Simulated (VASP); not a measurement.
# Ag (C2/m) in VASP: single point with PBEsol+D3(BJ)

Aim: the single point of Ag with PBEsol+D3(BJ).

Program: VASP 6.6.1. These are calculated values, not measurements. Logs are shortened: lines on timing, memory, paths and dates and some standing lists are left out, and cuts for length are marked.

## (1) The cell of the first run

Symmetry: C2/m, No. 12, monoclinic system. Conventional cell: a = 5.278 Å, b = 3.049 Å, c = 6.543 Å, α = 90.00°, β = 105.05°, γ = 90.00°. Ag (site symmetry 2/m) has 6 Ag at 3.05 Å within 4.0 Å.

## (2) Single point, PBEsol+D3(BJ)

File INCAR:

```
ALGO = Normal
EDIFF = 1E-6
ENCUT = 500
GGA = PS
GGA_COMPAT = False
ISIF = 2
ISMEAR = 1
IVDW = 12
LASPH = True
LCHARG = False
LREAL = False
LWAVE = False
NBANDS = 12
NELM = 120
PREC = Accurate
SIGMA = 0.1
```

File KPOINTS:

```
k-points
0
Gamma
  7 7 3
```

File POSCAR:

```
Ag
1.0
    2.6392340000     -1.5244390000      0.0000000000
    2.6392340000      1.5244390000      0.0000000000
   -1.6990480000      0.0000000000      6.3185980000
Ag
1
Direct
    0.9956260000      0.0043740000      0.0000000000
```

Potentials or basis: VASP PAW PBE potentials, release 64 (Ag).

Launch:

```
cat potpaw_PBE.64/Ag/POTCAR > POTCAR
mpirun -np 1 vasp_std > vasp.out
```

OUTCAR:

```text
EDIFF = 1E-6
   ENCUT = 500
   GGA = PS
   ISIF = 2
   ISMEAR = 1
   IVDW = 12
   LASPH = True
   LREAL = False
   NELM = 120
   PREC = Accurate
 IVDW          = 12

 ion  position               nearest neighbor table
   1  0.996  0.004  0.000-

  LATTYP: Found a base centered monoclinic cell.
 ALAT       =     5.2784680000
 B/A-ratio  =     0.5776066086
 C/A-ratio  =     1.2395728323
 COS(beta)  =    -0.2596723487

  Lattice vectors:

 A1 = (   2.6392340000,  -1.5244390000,   0.0000000000)
 A2 = (   2.6392340000,   1.5244390000,   0.0000000000)
 A3 = (  -1.6990480000,   0.0000000000,   6.3185980000)

Analysis of symmetry for initial positions (statically):
=====================================================================
 Subroutine PRICEL returns:
 Original cell was already a primitive cell.

 Routine SETGRP: Setting up the symmetry group for a
 base centered monoclinic supercell.

 Subroutine GETGRP returns: Found  4 space group operations
 (whereof  2 operations were pure point group operations)
 out of a pool of  4 trial point group operations.

The static configuration has the point symmetry C_2 .
 The point group associated with its full space group is C_2h.

Analysis of symmetry for dynamics (positions and initial velocities):
=====================================================================
 Subroutine PRICEL returns:
 Original cell was already a primitive cell.

 Routine SETGRP: Setting up the symmetry group for a
 base centered monoclinic supercell.

 Subroutine GETGRP returns: Found  4 space group operations
 (whereof  2 operations were pure point group operations)
 out of a pool of  4 trial point group operations.

The dynamic configuration has the point symmetry C_2 .
 The point group associated with its full space group is C_2h.

 Subroutine INISYM returns: Found  4 space group operations
 (whereof  2 operations are pure point group operations),
 and found     1 'primitive' translations

----------------------------------------------------------------------------------------

                                     Primitive cell

  volume of cell :      50.8439

  direct lattice vectors                    reciprocal lattice vectors
     2.639234000 -1.524439000  0.000000000     0.189448908 -0.327989510  0.050942122
     2.639234000  1.524439000  0.000000000     0.189448908  0.327989510  0.050942122
    -1.699048000  0.000000000  6.318598000     0.000000000  0.000000000  0.158262956

  length of vectors
     3.047863247  3.047863247  6.543045529     0.382182034  0.382182034  0.158262956

  position of ions in fractional coordinates (direct lattice)
     0.995626000  0.004374000  0.000000000

  ion indices of the primitive-cell ions
   primitive index   ion index
                 1           1

----------------------------------------------------------------------------------------

 KPOINTS: k-points

Automatic generation of k-mesh.
 Grid dimensions read from file:
 generate k-points for:    7    7    3

 Generating k-lattice:

  Cartesian coordinates                     Fractional coordinates (reciprocal lattice)
     0.027064130 -0.046855644  0.007277446     0.142857143  0.000000000  0.000000000
     0.027064130  0.046855644  0.007277446     0.000000000  0.142857143  0.000000000
     0.000000000  0.000000000  0.052754319     0.000000000  0.000000000  0.333333333

  Length of vectors
     0.054597433  0.054597433  0.052754319

  Shift w.r.t. Gamma in fractional coordinates (k-lattice)
     0.000000000  0.000000000  0.000000000

 Subroutine IBZKPT returns following result:
 ===========================================

 Found     44 irreducible k-points:

 Following reciprocal coordinates:
            Coordinates               Weight
  0.000000  0.000000  0.000000      1.000000
  0.142857  0.000000  0.000000      4.000000
  0.285714  0.000000 -0.000000      4.000000
  0.428571  0.000000 -0.000000      4.000000
  0.142857  0.142857  0.000000      2.000000
  0.285714  0.142857 -0.000000      4.000000
[... 16 lines left out ...]
 -0.142857 -0.000000  0.333333      4.000000
  0.142857  0.142857  0.333333      2.000000
 [... further k-points ...]
   k-points           NKPTS =     44   k-points in BZ     NKDIM =     44   number of bands    NBANDS=     12
   number of dos      NEDOS =    301   number of ions     NIONS =      1
   total plane-waves  NPLWV =  27648
   dimension x,y,z NGX =    24 NGY =   24 NGZ =   48
   dimension x,y,z NGXF=    48 NGYF=   48 NGZF=   96
   ions per type =               1
   NGX,Y,Z   is equivalent  to a cutoff of  13.09, 13.09, 12.20 a.u.
   NGXF,Y,Z  is equivalent  to a cutoff of  26.18, 26.18, 24.39 a.u.
 SYSTEM =  unknown system
   PREC   = accura    normal or accurate (medium, high low for compatibility)
   ISTART =      0    job   : 0-new  1-cont  2-samecut
   ICHARG =      2    charge: 1-file 2-atom 10-const
   ISPIN  =      1    spin polarized calculation?
   LNONCOLLINEAR =      F non collinear calculations
   LSORBIT =      F    spin-orbit coupling
   LASPH  =      T    aspherical Exc in radial PAW
   ENCUT  =  500.0 eV  36.75 Ry    6.06 a.u.   5.56  5.56 11.93*2*pi/ulx,y,z
   NELM   =    120;   NELMIN=  2; NELMDL= -5     # of ELM steps
   EDIFF  = 0.1E-05   stopping-criterion for ELM
   LREAL  =      F    real-space projection
   EDIFFG = 0.1E-04   stopping-criterion for IOM
   NSW    =      0    number of steps for IOM
   IBRION =     -1    ionic relax: 0-MD 1-quasi-New 2-CG
   NFREE  =      0    steps in history (QN), initial steepest desc. (CG)
   ISIF   =      2    stress and relaxation
   ISYM   =      2    0-nonsym 1-usesym 2-fastsym
   POTIM  = 0.5000    time-step for ionic-motion
   TEBEG  =    0.0;   TEEND  =   0.0 temperature during run
   PSTRESS=    0.0 pullay stress
   NELECT =      11.0000    total number of electrons
   NUPDOWN=      -1.0000    fix difference up-down
   EMIN   =  10.00;   EMAX   =-10.00  energy-range for DOS
   EFERMI =   0.00;   METHOD = LEGACY
   ISMEAR =     1;   SIGMA  =   0.10  broadening in eV -4-tet -1-fermi 0-gaus
   EFERMI_NEDOS =   21; number of points for ismear=-14 and -15
   IALGO  =     38    algorithm
   IMIX   =      4    mixing-type and parameters
     AMIX     =   0.40;   BMIX     =  1.00
     AMIX_MAG =   1.60;   BMIX_MAG =  1.00
  volume/ion in A,a.u.               =      50.84       343.11
  Fermi-wavevector in a.u.,A,eV,Ry     =   0.982787  1.857199 13.141469  0.965871
  Thomas-Fermi vector in A             =   2.113896
   LORBIT       =      0    0 simple, 1 ext, 2 COOP (PROOUT), +10 PAW based schemes
   GGA     = PS    functional components
   LHFCALC =     F    Hartree Fock is set to
   AEXX    =    0.0000 exact exchange contribution
   IVDW    =    12    specifies the selected vdW correction
   LEPSILON=     F    determine dielectric tensor
   LRPA    =     F    only Hartree local field effects (RPA)
 non-spin polarized calculation
 Methfessel and Paxton  Order N= 1 SIGMA  =   0.10
  energy-cutoff  :      500.00
  volume of cell :       50.84
 maximum number of plane-waves:      1308
 NGX is ok and might be reduce to    24
   NGX = 11   NGY = 11   NGZ = 23

 number of electron      11.0000002 magnetization

 Free energy of the ion-electron system (eV)
  ---------------------------------------------------
  ext. energy  EPLUGINS =         0.00000000
  ---------------------------------------------------
  free energy    TOTEN  =        -2.24249143 eV

  energy without entropy =       -2.23684273  energy(sigma->0) =       -2.24060853

 E-fermi :  -0.3432     XC(G=0):  -6.1921

 val. band max:       -0.3518283713   @ k =   0.4286   0.1429   0.0000
 cond. band min:      -0.3414330594   @ k =   0.4286   0.2857   0.0000
 fundamental gap:      0.0103953119
 Fermi energy:        -0.3431585436

 k-point     1 :       0.0000    0.0000    0.0000
  band No.  band energies     occupation
      1      -5.2677      2.00000
      2      -4.0701      2.00000
      3      -4.0671      2.00000
      4      -3.2767      2.00000
      5      -3.2243      2.00000
      6      -3.2240      2.00000
      7       1.5595     -0.00000
      8       4.4713      0.00000
      9      13.5464      0.00000
     10      15.5894      0.00000
     11      16.1529      0.00000
     12      18.4471      0.00000

 k-point     2 :       0.1429    0.0000    0.0000
  band No.  band energies     occupation
      1      -4.8952      2.00000
      2      -4.1503      2.00000
      3      -3.8542      2.00000
      4      -3.4872      2.00000
      5      -3.2634      2.00000
      6      -3.0597      2.00000
      7       2.1913      0.00000
      8       4.9092      0.00000
      9      13.8273      0.00000
     10      13.9173      0.00000
     11      16.0621      0.00000
     12      16.4201      0.00000

 k-point     3 :       0.2857    0.0000   -0.0000
  band No.  band energies     occupation
      1      -4.7706      2.00000
      2      -3.9552      2.00000
      3      -3.7630      2.00000
      4      -3.3505      2.00000
      5      -3.3359      2.00000
      6      -2.0056      2.00000
      7       3.7560      0.00000
      8       6.2508      0.00000
      9       8.9475      0.00000
     10      12.9628      0.00000
     11      13.9685      0.00000
     12      14.8558      0.00000

 k-point     4 :       0.4286    0.0000   -0.0000
  band No.  band energies     occupation
      1      -4.9925      2.00000
      2      -4.2572      2.00000
      3      -3.4192      2.00000
      4      -3.4094      2.00000
      5      -2.8727      2.00000
      6       0.4359     -0.00000
      7       4.4968      0.00000
      8       5.7881      0.00000
      9       8.5292      0.00000
     10       9.6443      0.00000
     11      12.2260      0.00000
     12      12.4737      0.00000

 k-point     5 :       0.1429    0.1429    0.0000
  band No.  band energies     occupation
      1      -4.8941      2.00000
      2      -4.1490      2.00000
      3      -3.8560      2.00000
      4      -3.4876      2.00000
      5      -3.2637      2.00000
      6      -3.0542      2.00000
      7       2.1170      0.00000
      8       5.0476      0.00000
      9      13.3980      0.00000
     10      13.9485      0.00000
     11      16.3585      0.00000
     12      16.5489      0.00000
[... 228 lines left out ...]
      1      -4.9925      2.00000
      2      -4.2584      2.00000
      3      -3.4191      2.00000
      4      -3.4075      2.00000
      5      -2.8727      2.00000
      6       0.4465     -0.00000
      7       4.5675      0.00000
      8       5.6030      0.00000
      9       8.5049      0.00000
     10       9.4128      0.00000
     11      12.4207      0.00000
     12      14.5347      0.00000

 k-point    22 :      -0.2857    0.0000    0.3333
  band No.  band energies     occupation
      1      -4.7705      2.00000
      2      -3.9575      2.00000
      3      -3.7616      2.00000
      4      -3.3503      2.00000
      5      -3.3359      2.00000
      6      -1.9753      2.00000
      7       3.3182      0.00000
      8       7.1908      0.00000
      9       9.0205      0.00000
     10      12.3483      0.00000
     11      13.0714      0.00000
     12      13.8940      0.00000

 k-point    23 :      -0.1429   -0.0000    0.3333
  band No.  band energies     occupation
      1      -4.8934      2.00000
      2      -4.1502      2.00000
      3      -3.8542      2.00000
      4      -3.4903      2.00000
      5      -3.2633      2.00000
      6      -3.0057      2.00000
      7       1.6090     -0.00000
      8       6.2931      0.00000
      9      11.0244      0.00000
     10      13.9228      0.00000
     11      16.3194      0.00000
     12      16.7282      0.00000

 k-point    24 :       0.1429    0.1429    0.3333
  band No.  band energies     occupation
      1      -4.8916      2.00000
      2      -4.1490      2.00000
      3      -3.8560      2.00000
      4      -3.4917      2.00000
      5      -3.2636      2.00000
      6      -2.9743      2.00000
      7       1.3708     -0.00000
      8       7.4406      0.00000
      9       9.5286      0.00000
     10      13.8666      0.00000
     11      16.3191      0.00000
     12      16.7075      0.00000

 [... further k-points ...]

------------------------ aborting loop because EDIFF is reached ----------------------------------------

 Edisp (eV)   -0.16368

 E8    (eV) :    -0.1067

  FORCE on cell =-STRESS in cart. coord.  units (eV):
  Direction    XX          YY          ZZ          XY          YZ          ZX
  --------------------------------------------------------------------------------------
  -------------------------------------------------------------------------------------
  Total      -2.42667    -2.41833    -0.20570     0.00000     0.00000     0.00004
  in kB     -76.46840   -76.20572    -6.48203     0.00000     0.00000     0.00131
  external pressure =      -53.05 kB  Pullay stress =        0.00 kB

 VOLUME and BASIS-vectors are now :
 -----------------------------------------------------------------------------
  energy-cutoff  :      500.00
  volume of cell :       50.84
      direct lattice vectors                 reciprocal lattice vectors
     2.639234000 -1.524439000  0.000000000     0.189448908 -0.327989510  0.050942122
     2.639234000  1.524439000  0.000000000     0.189448908  0.327989510  0.050942122
    -1.699048000  0.000000000  6.318598000     0.000000000  0.000000000  0.158262956

 POSITION                                       TOTAL-FORCE (eV/Angst)
 -----------------------------------------------------------------------------------
      2.63923     -1.51110      0.00000        -0.000000      0.000000      0.000000
 -----------------------------------------------------------------------------------
    total drift:                                0.000000     -0.000017      0.000000

  FREE ENERGIE OF THE ION-ELECTRON SYSTEM (eV)
  ---------------------------------------------------
  free  energy   TOTEN  =        -2.4061742622 eV

  energy  without entropy=       -2.4005255660  energy(sigma->0) =       -2.40429136
```

It took 23 s on 1 thread of AMD EPYC 9R14 (Zen 4), shared host; peak memory 0.15 GiB.

Results:

| Property | Result |
| --- | --- |
| Free energy | -2.4062 eV |
| Pressure | -5.3 GPa |
| Band gap on the k mesh | zero (an odd number of electrons rules out a gap without spin polarisation) |
| Dispersion energy per atom | -0.164 eV |

Caveat: the cell stands under tension; the PAW data sets were made with another functional, which shifts forces and pressure a little.
